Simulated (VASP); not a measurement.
Crystal: BaTiO3.

```
CELL_PARAMETERS angstrom
2.78225 1.60634 2.28397
-2.78225 1.60634 2.28397
0.00000 -3.21267 2.28397
ATOMIC_POSITIONS crystal
Ba 0.99682 0.99682 0.99682
Ti 0.48338 0.48338 0.48338
O 0.50982 0.50982 0.01936
O 0.01936 0.50982 0.50982
O 0.50982 0.01936 0.50982
```

```yaml
Program: VASP 6.6.1
Task: relaxation of the atoms
Functional: r2SCAN
Potentials_or_basis: VASP PAW PBE potentials, release 64 (Ba_sv, Ti_sv, O)
Cutoff: 520 eV
k_mesh: 8 × 8 × 8
Occupations: fermi-dirac, width 0.02 eV
Spin: no spin polarisation
```

At the start: pressure 14.6 GPa; volume 12.25 Å³/atom.

Question: Where does the relaxation end?

Answer: Over 12 steps the energy falls by 12.9 meV/atom at a fixed cell; space group R3m (No. 160, to 0.1 Å) before, Pm-3m (No. 221, to 0.1 Å).

The path:
| step | energy change (eV) | largest force (eV/Å) | pressure (GPa) |
| --- | --- | --- | --- |
| 1 | 0.0000 | 0.9283 | 14.64 |
| 2 | -0.0520 | 0.2091 | 11.65 |
| 3 | -0.0531 | 0.2071 | 11.26 |
| 4 | -0.0600 | 0.1201 | 11.10 |
| 5 | -0.0629 | 0.0822 | 10.92 |
| 6 | -0.0629 | 0.0770 | 10.93 |
| 7 | -0.0639 | 0.0404 | 10.73 |
| 8 | -0.0642 | 0.0388 | 10.56 |
| 9 | -0.0642 | 0.0414 | 10.53 |
| 10 | -0.0644 | 0.0172 | 10.47 |
| 11 | -0.0644 | 0.0129 | 10.44 |
| 12 | -0.0644 | 0.0056 | 10.41 |

Final structure:
```yaml
crystal:
  lattice:
    - [2.78225, 1.60634, 2.28397]
    - [-2.78225, 1.60634, 2.28397]
    - [0.00000, -3.21267, 2.28397]
  atoms:
    - { symbol: Ba, position: [0.00225, 0.00225, 0.00225] }
    - { symbol: Ti, position: [0.49815, 0.49815, 0.49815] }
    - { symbol: O, position: [0.50571, 0.50571, 0.00739] }
    - { symbol: O, position: [0.00739, 0.50571, 0.50571] }
    - { symbol: O, position: [0.50571, 0.00739, 0.50571] }
```

Caveat: the PAW data sets were made with another functional, which shifts forces and pressure a little.

Timing: the r2SCAN relaxation behind this (5 atoms in its input) took 17 min (wall time) on 4 MPI ranks of virtual AMD Turin. The command was `mpirun -np 4 vasp_std > vasp.out`. The host was shared with other jobs.
